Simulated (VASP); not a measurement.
# TiO2 (P1) in VASP: single point with LDA

Aim: the single point of TiO2 with LDA.

All numbers are computed with VASP 6.6.1; they aren't measurements. Logs are shortened: lines on timing, memory, paths and dates and some standing lists are left out, and cuts for length are marked.

### 1 The cell of the first run

The typed cell holds 6 atoms: a = 3.739 Å, b = 3.739 Å, c = 5.417 Å, α = 110.18°, β = 110.18°, γ = 90.00°.

### 2 Single point, LDA

File INCAR:

```
SYSTEM = TiO2
ALGO = Normal
EDIFF = 1E-6
ENCUT = 600
GGA_COMPAT = .FALSE.
ISIF = 2
ISMEAR = 0
LASPH = .TRUE.
LCHARG = .FALSE.
LREAL = .FALSE.
LWAVE = .FALSE.
NBANDS = 33
NELM = 120
PREC = Accurate
SIGMA = 0.05
```

File KPOINTS:

```
k-points
0
G
  8 8 6
  0 0 0
```

File POSCAR:

```
TiO2
1.0
    2.6439701434     -2.6439844221     -0.0194580017
    2.6439701434      2.6439844221     -0.0194580017
   -2.6076207123      0.0000000000      4.7475905479
Ti O
2 4
Direct
    0.1370647019      0.8738184236      0.2478011846
    0.8868969397      0.1239861858      0.7478011846
    0.3329229847      0.0831208130      0.6659429413
    0.6670770153      0.9168791870      0.3340570587
    0.9168791870      0.6670770153      0.8340570587
    0.0831208130      0.3329229847      0.1659429413
```

Potentials or basis: VASP PAW LDA potentials, release 64 (Ti_sv, O).

Started as:

```bash
> cat potpaw_LDA.64/Ti_sv/POTCAR potpaw_LDA.64/O/POTCAR > POTCAR
> mpirun -np 1 vasp_std > vasp.out
```

OUTCAR:

```text
SYSTEM = TiO2
   EDIFF = 1E-6
   ENCUT = 600
   ISIF = 2
   ISMEAR = 0
   LASPH = .TRUE.
   LREAL = .FALSE.
   NELM = 120
   PREC = Accurate

 ion  position               nearest neighbor table
   1  0.137  0.874  0.248-   4 1.87   6 1.91   6 1.91   5 1.96   4 1.96   3 1.98
   2  0.887  0.124  0.748-   3 1.86   5 1.91   5 1.91   4 1.96   3 1.96   6 1.98
   3  0.333  0.083  0.666-   2 1.86   2 1.96   1 1.98
   4  0.667  0.917  0.334-   1 1.87   2 1.96   1 1.96
   5  0.917  0.667  0.834-   2 1.91   2 1.91   1 1.96
   6  0.083  0.333  0.166-   1 1.91   1 1.91   2 1.98

  LATTYP: Found a base centered monoclinic cell.
 ALAT       =     5.2880834838
 B/A-ratio  =     0.9999783211
 C/A-ratio  =     1.0242986124
 COS(beta)  =    -0.4878521475

  Lattice vectors:

 A1 = (   2.6439701434,  -2.6439844221,  -0.0194580017)
 A2 = (   2.6439701434,   2.6439844221,  -0.0194580017)
 A3 = (  -2.6076207123,   0.0000000000,   4.7475905479)

Analysis of symmetry for initial positions (statically):
=====================================================================
 Subroutine PRICEL returns:
 Original cell was already a primitive cell.

 Routine SETGRP: Setting up the symmetry group for a
 base centered monoclinic supercell.

 Subroutine GETGRP returns: Found  1 space group operations
 (whereof  1 operations were pure point group operations)
 out of a pool of  4 trial point group operations.

The static configuration has the point symmetry C_1 .

Analysis of symmetry for dynamics (positions and initial velocities):
=====================================================================
 Subroutine PRICEL returns:
 Original cell was already a primitive cell.

 Routine SETGRP: Setting up the symmetry group for a
 base centered monoclinic supercell.

 Subroutine GETGRP returns: Found  1 space group operations
 (whereof  1 operations were pure point group operations)
 out of a pool of  4 trial point group operations.

The dynamic configuration has the point symmetry C_1 .

 Subroutine INISYM returns: Found  1 space group operations
 (whereof  1 operations are pure point group operations),
 and found     1 'primitive' translations

----------------------------------------------------------------------------------------

                                     Primitive cell

  volume of cell :      66.1089

  direct lattice vectors                    reciprocal lattice vectors
     2.643970143 -2.643984422 -0.019458002     0.189877061 -0.189108527  0.104290240
     2.643970143  2.643984422 -0.019458002     0.189877061  0.189108527  0.104290240
    -2.607620712  0.000000000  4.747590548     0.001556422  0.000000000  0.211488027

  length of vectors
     3.739199160  3.739199160  5.416576575     0.287561798  0.287561798  0.211493754

  position of ions in fractional coordinates (direct lattice)
     0.137064702  0.873818424  0.247801185
     0.886896940  0.123986186  0.747801185
     0.332922985  0.083120813  0.665942941
     0.667077015  0.916879187  0.334057059
     0.916879187  0.667077015  0.834057059
     0.083120813  0.332922985  0.165942941

  ion indices of the primitive-cell ions
   primitive index   ion index
                 1           1
                 2           2
                 3           3
                 4           4
                 5           5
                 6           6

----------------------------------------------------------------------------------------

 KPOINTS: k-points

Automatic generation of k-mesh.
 Grid dimensions read from file:
 generate k-points for:    8    8    6

 Generating k-lattice:

  Cartesian coordinates                     Fractional coordinates (reciprocal lattice)
     0.023734633 -0.023638566  0.013036280     0.125000000 -0.000000000  0.000000000
     0.023734633  0.023638566  0.013036280    -0.000000000  0.125000000  0.000000000
     0.000259404  0.000000000  0.035248005     0.000000000  0.000000000  0.166666667

  Length of vectors
     0.035945225  0.035945225  0.035248959

  Shift w.r.t. Gamma in fractional coordinates (k-lattice)
     0.000000000  0.000000000  0.000000000

 Subroutine IBZKPT returns following result:
 ===========================================

 Found    196 irreducible k-points:

 Following reciprocal coordinates:
            Coordinates               Weight
  0.000000  0.000000  0.000000      1.000000
  0.125000  0.000000  0.000000      2.000000
 -0.000000 -0.125000 -0.000000      2.000000
  0.250000  0.000000  0.000000      2.000000
 -0.000000 -0.250000 -0.000000      2.000000
  0.375000 -0.000000  0.000000      2.000000
[... 16 lines left out ...]
  0.375000  0.250000  0.000000      2.000000
 -0.250000 -0.375000 -0.000000      2.000000
 [... further k-points ...]
   k-points           NKPTS =    196   k-points in BZ     NKDIM =    196   number of bands    NBANDS=     33
   number of dos      NEDOS =    301   number of ions     NIONS =      6
   total plane-waves  NPLWV =  43200
   dimension x,y,z NGX =    30 NGY =   30 NGZ =   48
   dimension x,y,z NGXF=    60 NGYF=   60 NGZF=   96
   ions per type =               2   4
   NGX,Y,Z   is equivalent  to a cutoff of  13.34, 13.34, 14.73 a.u.
   NGXF,Y,Z  is equivalent  to a cutoff of  26.68, 26.68, 29.46 a.u.
 SYSTEM =  TiO2
   PREC   = accura    normal or accurate (medium, high low for compatibility)
   ISTART =      0    job   : 0-new  1-cont  2-samecut
   ICHARG =      2    charge: 1-file 2-atom 10-const
   ISPIN  =      1    spin polarized calculation?
   LNONCOLLINEAR =      F non collinear calculations
   LSORBIT =      F    spin-orbit coupling
   LASPH  =      T    aspherical Exc in radial PAW
   ENCUT  =  600.0 eV  44.10 Ry    6.64 a.u.   7.47  7.47 10.82*2*pi/ulx,y,z
   NELM   =    120;   NELMIN=  2; NELMDL= -5     # of ELM steps
   EDIFF  = 0.1E-05   stopping-criterion for ELM
   LREAL  =      F    real-space projection
   EDIFFG = 0.1E-04   stopping-criterion for IOM
   NSW    =      0    number of steps for IOM
   IBRION =     -1    ionic relax: 0-MD 1-quasi-New 2-CG
   NFREE  =      0    steps in history (QN), initial steepest desc. (CG)
   ISIF   =      2    stress and relaxation
   ISYM   =      2    0-nonsym 1-usesym 2-fastsym
   POTIM  = 0.5000    time-step for ionic-motion
   TEBEG  =    0.0;   TEEND  =   0.0 temperature during run
   PSTRESS=    0.0 pullay stress
   NELECT =      48.0000    total number of electrons
   NUPDOWN=      -1.0000    fix difference up-down
   EMIN   =  10.00;   EMAX   =-10.00  energy-range for DOS
   EFERMI =   0.00;   METHOD = LEGACY
   ISMEAR =     0;   SIGMA  =   0.05  broadening in eV -4-tet -1-fermi 0-gaus
   EFERMI_NEDOS =   21; number of points for ismear=-14 and -15
   IALGO  =     38    algorithm
   IMIX   =      4    mixing-type and parameters
     AMIX     =   0.40;   BMIX     =  1.00
     AMIX_MAG =   1.60;   BMIX_MAG =  1.00
  volume/ion in A,a.u.               =      11.02        74.35
  Fermi-wavevector in a.u.,A,eV,Ry     =   1.471416  2.780572 29.457483  2.165064
  Thomas-Fermi vector in A             =   2.586554
   LORBIT       =      0    0 simple, 1 ext, 2 COOP (PROOUT), +10 PAW based schemes
   GGA     = CA    functional components
   LHFCALC =     F    Hartree Fock is set to
   AEXX    =    0.0000 exact exchange contribution
   IVDW    =     0    specifies the selected vdW correction
   LEPSILON=     F    determine dielectric tensor
   LRPA    =     F    only Hartree local field effects (RPA)
 non-spin polarized calculation
 Gauss-broadening in eV      SIGMA  =   0.05
  energy-cutoff  :      600.00
  volume of cell :       66.11
 maximum number of plane-waves:      2258
 NGX is ok and might be reduce to    30

 number of electron      48.0000007 magnetization

 Free energy of the ion-electron system (eV)
  ---------------------------------------------------
  ext. energy  EPLUGINS =         0.00000000
  ---------------------------------------------------
  free energy    TOTEN  =       -58.82929572 eV

  energy without entropy =      -58.82929572  energy(sigma->0) =      -58.82929572

 E-fermi :   3.6930     XC(G=0): -11.4950

 val. band max:        3.3299272063   @ k =   0.5000   0.5000   0.0000
 cond. band min:       5.4950735162   @ k =   0.0000   0.0000   0.0000
 fundamental gap:      2.1651463100
 Fermi energy:         3.6929837048

 k-point     1 :       0.0000    0.0000    0.0000
  band No.  band energies     occupation
      1     -52.1557      2.00000
      2     -52.0818      2.00000
      3     -29.0865      2.00000
      4     -28.8140      2.00000
      5     -28.8036      2.00000
      6     -28.7293      2.00000
[... 25 lines left out ...]
     32       8.9769      0.00000
     33       9.0231      0.00000

 k-point     2 :       0.1250    0.0000    0.0000
  band No.  band energies     occupation
      1     -52.1532      2.00000
      2     -52.0835      2.00000
      3     -29.0815      2.00000
      4     -28.8370      2.00000
      5     -28.8053      2.00000
      6     -28.7389      2.00000
[... 25 lines left out ...]
     32       9.1644      0.00000
     33       9.4295      0.00000

 k-point     3 :      -0.0000   -0.1250   -0.0000
  band No.  band energies     occupation
      1     -52.1532      2.00000
      2     -52.0835      2.00000
      3     -29.0813      2.00000
      4     -28.8271      2.00000
      5     -28.8157      2.00000
      6     -28.7312      2.00000
[... 25 lines left out ...]
     32       9.1673      0.00000
     33       9.4267      0.00000

 k-point     4 :       0.2500    0.0000    0.0000
  band No.  band energies     occupation
      1     -52.1465      2.00000
      2     -52.0881      2.00000
      3     -29.0702      2.00000
      4     -28.8904      2.00000
      5     -28.8090      2.00000
      6     -28.7581      2.00000
[... 673 lines left out ...]
     32      10.1281      0.00000
     33      10.7126      0.00000

 k-point    23 :       0.3750    0.2500    0.0000
  band No.  band energies     occupation
      1     -52.1270      2.00000
      2     -52.1027      2.00000
      3     -29.0380      2.00000
      4     -28.9770      2.00000
      5     -28.8580      2.00000
      6     -28.8090      2.00000
[... 25 lines left out ...]
     32      10.1429      0.00000
     33      10.9719      0.00000

 k-point    24 :      -0.2500   -0.3750   -0.0000
  band No.  band energies     occupation
      1     -52.1271      2.00000
      2     -52.1026      2.00000
      3     -29.0366      2.00000
      4     -28.9737      2.00000
      5     -28.8619      2.00000
      6     -28.8087      2.00000
[... 25 lines left out ...]
     32      10.1442      0.00000
     33      10.9018      0.00000

 [... further k-points ...]

------------------------ aborting loop because EDIFF is reached ----------------------------------------

  FORCE on cell =-STRESS in cart. coord.  units (eV):
  Direction    XX          YY          ZZ          XY          YZ          ZX
  --------------------------------------------------------------------------------------
  -------------------------------------------------------------------------------------
  Total        0.5989438      0.5998096      0.4373330     -0.2312456     -0.0125595      0.0095700
  in kB       14.5156664     14.5366507     10.5989585     -5.6043396     -0.3043850      0.2319340
  external PRESSURE =      13.2170919 kB  Pullay stress =       0.0000000 kB

 VOLUME and BASIS-vectors are now :
 -----------------------------------------------------------------------------
  energy-cutoff  :      600.00
  volume of cell :       66.11
      direct lattice vectors                 reciprocal lattice vectors
     2.643970143 -2.643984422 -0.019458002     0.189877061 -0.189108527  0.104290240
     2.643970143  2.643984422 -0.019458002     0.189877061  0.189108527  0.104290240
    -2.607620712  0.000000000  4.747590548     0.001556422  0.000000000  0.211488027

 POSITION                                       TOTAL-FORCE (eV/Angst)
 -----------------------------------------------------------------------------------
      2.02657      1.94797      1.15679        -0.231143      0.231671      0.043578
      0.72276     -2.01712      3.53058        -0.213039      0.213793      0.147802
     -0.63652     -0.66047      3.15353         0.196897     -0.197574     -0.022682
      3.31684      0.66047      1.55515         0.203846     -0.203934     -0.074875
      2.01303     -0.66047      3.92894         0.022215     -0.022612     -0.078472
      0.66729      0.66047      0.77973         0.021224     -0.021344     -0.015352
 -----------------------------------------------------------------------------------
    total drift:                                0.000079     -0.000001      0.000327

  FREE ENERGIE OF THE ION-ELECTRON SYSTEM (eV)
  ---------------------------------------------------
  free  energy   TOTEN  =       -58.8292957250 eV

  energy  without entropy=      -58.8292957250  energy(sigma->0) =      -58.82929572
```

It took 14 min on 1 thread of Intel Xeon 8259CL, shared host; peak memory 0.48 GiB.

What came out:

```yaml
Free_energy: -58.8293 eV
Pressure: 1.3 GPa
Largest_force: 0.336 eV/Å
Band_gap_on_the_k_mesh: 2.17 eV (least direct gap 2.47 eV)
```

Forces on the atoms (eV/Å):
```
Ti  -0.231  0.232  0.044
Ti  -0.213  0.214  0.148
O    0.197 -0.198 -0.023
O    0.204 -0.204 -0.075
O    0.022 -0.023 -0.078
O    0.021 -0.021 -0.015
```

Stress tensor (GPa, compression positive):
```
 1.45 -0.56  0.02
-0.56  1.45 -0.03
 0.02 -0.03  1.06
```

Levels at points of the mesh, in eV from the valence-band top:
| k point | band 21 | band 22 | band 23 | band 24 | band 25 | band 26 | band 27 | band 28 |
| --- | --- | --- | --- | --- | --- | --- | --- | --- |
| (0.00, 0.00, 0.00) | -0.74 | -0.73 | -0.52 | -0.46 | 2.17 | 2.92 | 4.13 | 4.14 |
| (0.50, 0.00, 0.00) | -1.98 | -0.99 | -0.76 | -0.61 | 3.33 | 3.66 | 3.70 | 3.82 |
| (0.00, 0.50, 0.00) | -1.95 | -1.01 | -0.78 | -0.63 | 3.33 | 3.66 | 3.73 | 3.83 |
| (0.50, 0.50, 0.00) | -2.14 | -2.14 | -0.01 | 0.00 | 3.45 | 3.46 | 3.99 | 3.99 |
| (0.00, 0.00, 0.50) | -1.24 | -1.24 | -0.12 | -0.08 | 2.49 | 2.57 | 3.92 | 3.92 |
| (0.50, 0.00, 0.50) | -1.97 | -0.99 | -0.76 | -0.61 | 3.32 | 3.67 | 3.68 | 3.84 |
| (0.00, 0.50, 0.50) | -1.95 | -1.01 | -0.78 | -0.63 | 3.33 | 3.66 | 3.73 | 3.83 |
| (0.50, 0.50, 0.50) | -2.14 | -2.14 | -0.01 | 0.00 | 3.45 | 3.46 | 3.98 | 3.99 |

Caveat: the cell differs from its parent crystal (all Ti atoms moved -0.050 Å, as atom 1 towards its neighbour atom 4 (O) at 1.911 Å). A k mesh can miss the band edges.
